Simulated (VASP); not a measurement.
K, 1 atom in the cell. The typed cell holds 1 atom: a = 4.178 Å, b = 4.147 Å, c = 4.161 Å, α = 88.07°, β = 88.25°, γ = 87.61°.  This cell differs from its parent crystal: the cell strained at random.

```yaml
Program: VASP 6.6.1
Task: single point
Functional: PBEsol
Potentials_or_basis: VASP PAW PBE potentials, release 64 (K_sv)
Cutoff: 520 eV
k_mesh: 10 × 10 × 10
Occupations: gaussian, width 0.1 eV
Spin: no spin polarisation
Dipole_correction: no
Further_INCAR_settings: ALGO = Fast; EDIFF = 1e-06; NBANDS = 10
```

Potentials or basis: VASP PAW PBE potentials, release 64 (K_sv).

Launch:

```console
$ cat potpaw_PBE.64/K_sv/POTCAR > POTCAR
$ mpirun -np 1 vasp_std > vasp.out
```

Hardware: 1 thread of Intel(R) Xeon(R) Platinum 8488C (Sapphire Rapids), on a shared host.

How long does it take, and how much memory?

Wall time 2.3 min on 1 thread of Intel(R) Xeon(R) Platinum 8488C (Sapphire Rapids), on a shared host, peak memory 0.43 GiB. Counts: scf iterations 12, k points 504.
